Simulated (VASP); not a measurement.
# Si (Fd-3m) in VASP: further runs

The runs below take Si through single point, with LDA.

Everything below comes from runs of VASP 6.6.1. Logs are shortened: lines on timing, memory, paths and dates and some standing lists are left out, and cuts for length are marked.

## (1) The cell of the first run

The structure is cubic, space group Fd-3m (No. 227). The conventional cell has a = 5.144 Å, b = 5.144 Å, c = 5.144 Å, α = 90.00°, β = 90.00°, γ = 90.00°. Within 2.9 Å of Si (site symmetry -43m) lie 4 Si at 2.23 Å.

## (2) Single point, LDA (17.01 Å³/atom)

Contents of INCAR:

```
SYSTEM = Si
ALGO = Normal
EDIFF = 1E-6
ENCUT = 500
GGA_COMPAT = .FALSE.
ISIF = 2
ISMEAR = 0
LASPH = .TRUE.
LCHARG = .TRUE.
LELF = .TRUE.
LREAL = .FALSE.
LVHAR = .TRUE.
LWAVE = .FALSE.
NBANDS = 11
NELM = 120
PREC = Accurate
SIGMA = 0.01
```

Contents of KPOINTS:

```
k-points
0
G
  12 12 12
  0 0 0
```

Contents of POSCAR:

```
Si
1.0
    0.0000000000      2.5718332640      2.5718332640
    2.5718332640      0.0000000000      2.5718332640
    2.5718332640      2.5718332640      0.0000000000
Si
2
Direct
    0.0000000000      0.0000000000      0.0000000000
    0.2500000000      0.2500000000      0.2500000000
```

Potentials or basis: VASP PAW LDA potentials, release 64 (Si).

Command:

```sh
cat potpaw_LDA.64/Si/POTCAR > POTCAR
mpirun -np 1 vasp_std > vasp.out
```

OUTCAR:

```text
SYSTEM = Si
   EDIFF = 1E-6
   ENCUT = 500
   ISIF = 2
   ISMEAR = 0
   LASPH = .TRUE.
   LREAL = .FALSE.
   NELM = 120
   PREC = Accurate

 ion  position               nearest neighbor table
   1  0.000  0.000  0.000-   2 2.23   2 2.23   2 2.23   2 2.23
   2  0.250  0.250  0.250-   1 2.23   1 2.23   1 2.23   1 2.23

  LATTYP: Found a face centered cubic cell.
 ALAT       =     5.1436665280

  Lattice vectors:

 A1 = (   0.0000000000,   2.5718332640,   2.5718332640)
 A2 = (   2.5718332640,   0.0000000000,   2.5718332640)
 A3 = (   2.5718332640,   2.5718332640,   0.0000000000)

Analysis of symmetry for initial positions (statically):
=====================================================================
 Subroutine PRICEL returns:
 Original cell was already a primitive cell.

 Routine SETGRP: Setting up the symmetry group for a
 face centered cubic supercell.

 Subroutine GETGRP returns: Found 48 space group operations
 (whereof 24 operations were pure point group operations)
 out of a pool of 48 trial point group operations.

The static configuration has the point symmetry T_d .
 The point group associated with its full space group is O_h .

Analysis of symmetry for dynamics (positions and initial velocities):
=====================================================================
 Subroutine PRICEL returns:
 Original cell was already a primitive cell.

 Routine SETGRP: Setting up the symmetry group for a
 face centered cubic supercell.

 Subroutine GETGRP returns: Found 48 space group operations
 (whereof 24 operations were pure point group operations)
 out of a pool of 48 trial point group operations.

The dynamic configuration has the point symmetry T_d .
 The point group associated with its full space group is O_h .

 Subroutine INISYM returns: Found 48 space group operations
 (whereof 24 operations are pure point group operations),
 and found     1 'primitive' translations

----------------------------------------------------------------------------------------

                                     Primitive cell

  volume of cell :      34.0219

  direct lattice vectors                    reciprocal lattice vectors
     0.000000000  2.571833264  2.571833264    -0.194413848  0.194413848  0.194413848
     2.571833264  0.000000000  2.571833264     0.194413848 -0.194413848  0.194413848
     2.571833264  2.571833264  0.000000000     0.194413848  0.194413848 -0.194413848

  length of vectors
     3.637121482  3.637121482  3.637121482     0.336734662  0.336734662  0.336734662

  position of ions in fractional coordinates (direct lattice)
     0.000000000  0.000000000  0.000000000
[... 89 lines left out ...]
   NELECT =       8.0000    total number of electrons
   NUPDOWN=      -1.0000    fix difference up-down
   EMIN   =  10.00;   EMAX   =-10.00  energy-range for DOS
   EFERMI =   0.00;   METHOD = LEGACY
   ISMEAR =     0;   SIGMA  =   0.01  broadening in eV -4-tet -1-fermi 0-gaus
   EFERMI_NEDOS =   21; number of points for ismear=-14 and -15
   IALGO  =     38    algorithm
   IMIX   =      4    mixing-type and parameters
     AMIX     =   0.40;   BMIX     =  1.00
     AMIX_MAG =   1.60;   BMIX_MAG =  1.00
  volume/ion in A,a.u.               =      17.01       114.80
  Fermi-wavevector in a.u.,A,eV,Ry     =   1.010459  1.909491 13.891920  1.021027
  Thomas-Fermi vector in A             =   2.143449
   LORBIT       =      0    0 simple, 1 ext, 2 COOP (PROOUT), +10 PAW based schemes
   GGA     = CA    functional components
   LHFCALC =     F    Hartree Fock is set to
   AEXX    =    0.0000 exact exchange contribution
   IVDW    =     0    specifies the selected vdW correction
   LEPSILON=     F    determine dielectric tensor
   LRPA    =     F    only Hartree local field effects (RPA)
 non-spin polarized calculation
 Gauss-broadening in eV      SIGMA  =   0.01
  energy-cutoff  :      500.00
  volume of cell :       34.02
 maximum number of plane-waves:       886
   NGX = 13   NGY = 13   NGZ = 13

 number of electron       8.0000001 magnetization

 Free energy of the ion-electron system (eV)
  ---------------------------------------------------
  ext. energy  EPLUGINS =         0.00000000
  ---------------------------------------------------
  free energy    TOTEN  =       -11.63098034 eV

  energy without entropy =      -11.63098034  energy(sigma->0) =      -11.63098034

 E-fermi :   7.6337     XC(G=0): -10.2317

 val. band max:        7.5598715837   @ k =   0.0000   0.0000   0.0000
 cond. band min:       7.7122076429   @ k =   0.4167   0.4167   0.0000
 fundamental gap:      0.1523360592
 Fermi energy:         7.6336619439

 k-point     1 :       0.0000    0.0000    0.0000
  band No.  band energies     occupation
      1      -5.5895      2.00000
      2       7.5599      2.00000
      3       7.5599      2.00000
      4       7.5599      2.00000
      5      10.1375      0.00000
      6      10.1375      0.00000
      7      10.1375      0.00000
      8      12.7321      0.00000
      9      15.3512      0.00000
     10      15.3512      0.00000
     11      15.9752      0.00000
[... 309 lines left out ...]
 k-point    24 :      -0.4167    0.1667    0.0000
  band No.  band energies     occupation
      1      -2.5053      2.00000
      2       0.0453      2.00000
      3       4.1721      2.00000
      4       5.7365      2.00000
      5       9.6664      0.00000
      6      11.9638      0.00000
      7      11.9767      0.00000
      8      16.0914      0.00000
      9      16.6949      0.00000
     10      16.7116      0.00000
     11      19.4769      0.00000

 [... further k-points ...]

------------------------ aborting loop because EDIFF is reached ----------------------------------------

  FORCE on cell =-STRESS in cart. coord.  units (eV):
  Direction    XX          YY          ZZ          XY          YZ          ZX
  --------------------------------------------------------------------------------------
  -------------------------------------------------------------------------------------
  Total        4.1133581      4.1133581      4.1133581     -0.0000000     -0.0000000      0.0000000
  in kB      193.7085004    193.7085004    193.7085004     -0.0000000     -0.0000000      0.0000000
  external PRESSURE =     193.7085004 kB  Pullay stress =       0.0000000 kB

 VOLUME and BASIS-vectors are now :
 -----------------------------------------------------------------------------
  energy-cutoff  :      500.00
  volume of cell :       34.02
      direct lattice vectors                 reciprocal lattice vectors
     0.000000000  2.571833264  2.571833264    -0.194413848  0.194413848  0.194413848
     2.571833264  0.000000000  2.571833264     0.194413848 -0.194413848  0.194413848
     2.571833264  2.571833264  0.000000000     0.194413848  0.194413848 -0.194413848

 POSITION                                       TOTAL-FORCE (eV/Angst)
 -----------------------------------------------------------------------------------
      0.00000      0.00000      0.00000        -0.000000     -0.000000     -0.000000
      1.28592      1.28592      1.28592         0.000000      0.000000      0.000000
 -----------------------------------------------------------------------------------
    total drift:                                0.000000      0.000000     -0.000000

  FREE ENERGIE OF THE ION-ELECTRON SYSTEM (eV)
  ---------------------------------------------------
  free  energy   TOTEN  =       -11.6309803393 eV

  energy  without entropy=      -11.6309803393  energy(sigma->0) =      -11.63098034
```

OSZICAR:

```text
N       E                     dE             d eps       ncg     rms          rms(c)
DAV:   1     0.521551458277E+01    0.52155E+01   -0.32670E+03  1584   0.555E+02
DAV:   2    -0.115204385394E+02   -0.16736E+02   -0.15961E+02  2152   0.860E+01
DAV:   3    -0.120152040700E+02   -0.49477E+00   -0.49359E+00  2052   0.125E+01
DAV:   4    -0.120187176724E+02   -0.35136E-02   -0.35132E-02  1863   0.128E+00
DAV:   5    -0.120187487880E+02   -0.31116E-04   -0.31115E-04  2029   0.113E-01    0.618E+00
DAV:   6    -0.117434524324E+02    0.27530E+00   -0.18581E-01  1752   0.173E+00    0.374E+00
DAV:   7    -0.116310055950E+02    0.11245E+00   -0.29230E-01  1802   0.223E+00    0.462E-01
DAV:   8    -0.116310218550E+02   -0.16260E-04   -0.11239E-02  1770   0.595E-01    0.103E-01
DAV:   9    -0.116309782425E+02    0.43612E-04   -0.31487E-04  1946   0.920E-02    0.726E-02
DAV:  10    -0.116309804385E+02   -0.21960E-05   -0.21266E-05  1858   0.268E-02    0.430E-02
DAV:  11    -0.116309803393E+02    0.99264E-07   -0.11058E-06  1247   0.591E-03
   1 F= -.11630980E+02 E0= -.11630980E+02  d E =-.220907E-28
```

Wall time 14 s (1 thread of Intel Xeon (Emerald Rapids), shared host); peak memory 0.14 GiB.

Results:

| Property | Result |
| --- | --- |
| Free energy | -11.6310 eV |
| Pressure | 19.4 GPa |
| Band gap on the k mesh | 0.15 eV (least direct gap 2.58 eV) |

Caveat: the cell stands under pressure. A k mesh can miss the band edges.

## (3) Single point, LDA (20.01 Å³/atom)

This run uses another cell than the first one, of 20.01 Å³/atom.

Contents of INCAR:

```
ALGO     = Normal         # electronic algorithm
EDIFF    = 1E-6           # SCF threshold, eV
ENCUT    = 500            # plane-wave cutoff, eV
GGA_COMPAT= F            
ISIF     = 2              # what is computed and relaxed
ISMEAR   = 0              # smearing method
LASPH    = T              # aspherical terms in the spheres
LCHARG   = F              # write CHGCAR
LREAL    = F              # projectors in reciprocal space
LWAVE    = F              # write WAVECAR
NBANDS   = 11             # bands
NELM     = 120            # most SCF steps
PREC     = Accurate       # precision mode
SIGMA    = 0.01           # smearing width, eV
```

Contents of KPOINTS:

```
k-points
0
Gamma
  12 12 12
```

Contents of POSCAR:

```
Si
1.0
    0.0000000000      2.7150000000      2.7150000000
    2.7150000000      0.0000000000      2.7150000000
    2.7150000000      2.7150000000      0.0000000000
Si
2
Direct
    0.0000000000      0.0000000000      0.0000000000
    0.2500000000      0.2500000000      0.2500000000
```

Potentials or basis: VASP PAW LDA potentials, release 64 (Si).

Command:

```sh
cat potpaw_LDA.64/Si/POTCAR > POTCAR
mpirun -np 1 vasp_std > vasp.out
```

It took 15 s on 1 thread of Intel Xeon (Emerald Rapids), shared host; peak memory 0.14 GiB.

The run converged. Its results:

- Free energy: -11.9171 eV
- Pressure: -1.4 GPa
- Band gap on the k mesh: 0.47 eV (least direct gap 2.52 eV)

Levels at points of the mesh, in eV from the valence-band top:
| k point | band 1 | band 2 | band 3 | band 4 | band 5 | band 6 | band 7 | band 8 | band 9 |
| --- | --- | --- | --- | --- | --- | --- | --- | --- | --- |
| (0.00, 0.00, 0.00) | -11.96 | 0.00 | 0.00 | 0.00 | 2.52 | 2.52 | 2.52 | 3.21 | 7.68 |
| (0.50, 0.00, 0.00) | -9.62 | -6.99 | -1.20 | -1.20 | 1.43 | 3.29 | 3.29 | 7.52 | 10.52 |
| (0.50, 0.50, 0.00) | -7.82 | -7.82 | -2.85 | -2.85 | 0.60 | 0.60 | 9.98 | 9.98 | 10.92 |

## (4) Single point, LDA (19.41 Å³/atom)

This run uses another cell than the first one, of 19.41 Å³/atom.

Contents of INCAR:

```
  PREC = Accurate
  ENCUT = 500
  EDIFF = 1E-6
  ISMEAR = 0
  SIGMA = 0.01
  LREAL = False
  LASPH = True
  NELM = 120
  ALGO = Normal
  ISIF = 2
  LWAVE = False
  LCHARG = False
  GGA = CA
  NBANDS = 11
  GGA_COMPAT = False
```

Contents of KPOINTS:

```
Automatic mesh
0
Gamma
  12 12 12
```

Contents of POSCAR:

```
Si
1.0
    0.0000000000      2.6875738825      2.6875738825
    2.6875738825      0.0000000000      2.6875738825
    2.6875738825      2.6875738825      0.0000000000
Si
2
Direct
    0.0000000000      0.0000000000      0.0000000000
    0.2500000000      0.2500000000      0.2500000000
```

Command:

```sh
cat potpaw_LDA.64/Si/POTCAR > POTCAR
mpirun -np 1 vasp_std > vasp.out
```

Wall time 18 s (1 thread of Intel Xeon 8481C, shared host); peak memory 0.14 GiB.

The run converged. Its results:

```yaml
Free_energy: -11.9168 eV
Pressure: 1.5 GPa
Band_gap_on_the_k_mesh: 0.42 eV (least direct gap 2.54 eV)
```

Levels at points of the mesh, in eV from the valence-band top:
```tsv
k point	band 2	band 3	band 4	band 5	band 6	band 7
(0.00, 0.00, 0.00)	0.00	0.00	0.00	2.54	2.54	2.54
(0.50, 0.00, 0.00)	-7.14	-1.22	-1.22	1.54	3.28	3.28
(0.50, 0.50, 0.00)	-7.91	-2.93	-2.93	0.55	0.55	10.24
```

A k mesh can miss the band edges.

## (5) The runs side by side

```csv
cell,gap on the mesh (eV),pressure (GPa)
"a = 3.637 Å, angles 60.0°, 2 atoms",0.15,19.4
"a = 3.840 Å, angles 60.0°, 2 atoms",0.47,-1.4
"a = 3.801 Å, angles 60.0°, 2 atoms",0.42,1.5
```

Alike in all rows: task single point; level LDA; potentials or basis VASP PAW LDA potentials, release 64 (Si); no spin polarisation; k mesh 12 × 12 × 12; cutoff (eV) 500; smearing gaussian 0.01 eV.

Caveats: the cell stands under pressure (at least some runs).

Total energies depend on the potentials used, so only differences within one code and one set of settings carry meaning.
